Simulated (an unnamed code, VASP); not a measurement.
## Two plane-wave programs on Pt

```xyz
2
Lattice="2.8965 0.0000 0.0000 -1.4482 2.3890 0.0000 0.0000 0.0000 4.7814" Properties=species:S:1:pos:R:3 pbc="T T T"
Pt    1.4482    0.7963    3.5860
Pt    0.0000    1.5926    1.1953
```

Change from the starting cell: normal strain along x +0.0500, normal strain along y +0.0000.

Alike in both runs: task single point; functional PBE; k mesh 18 × 18 × 10; occupations gaussian, width 0.15 eV; no spin polarisation.

|  | VASP | unnamed code |
| --- | --- | --- |
| version | VASP 6.6.1 | unnamed code |
| potentials or method | VASP PAW PBE potentials, release 64 (Pt) | scalar-relativistic, plane waves, PAW |
| plane-wave cutoff (eV) | 520 | 420 |
| valence electrons in the cell | 20 | 36 |

|  | VASP | unnamed code | unnamed code less VASP |
| --- | --- | --- | --- |
| gap on the k mesh at the Fermi level (eV) | none | none | - |
| pressure (GPa) | -10.6 | -10.2 | +0.38 |
| traceless stress, the component that is largest in VASP (GPa) | -3.63 | -3.70 | -0.065 |
| rms of the force components (eV/Å) | 0.019 | 0.019 | -0.0001 |

Atom by atom the forces differ by 0.000 eV/Å (rms over components). A gap of «none» marks a metal or a gap that the smearing closes. VASP's potentials hold 20 valence electrons a cell and the unnamed code's 36, so a difference there can come from the potentials and not from the codes.

Neither program's run includes spin-orbit coupling.

How long it took:

- unnamed code: 7.3 s of wall time on 1 thread of an Intel Xeon 6975P-C (Granite Rapids), started by `dft run input.yaml --threads 1 --pin off --max-ram 2048MiB --backend cpu --events-out ev --progress --plain --runs-dir out`.

Each time is that of a single run on a shared host, so it is rough. A run may also have computed things that aren't shown. The unnamed code was a development build.
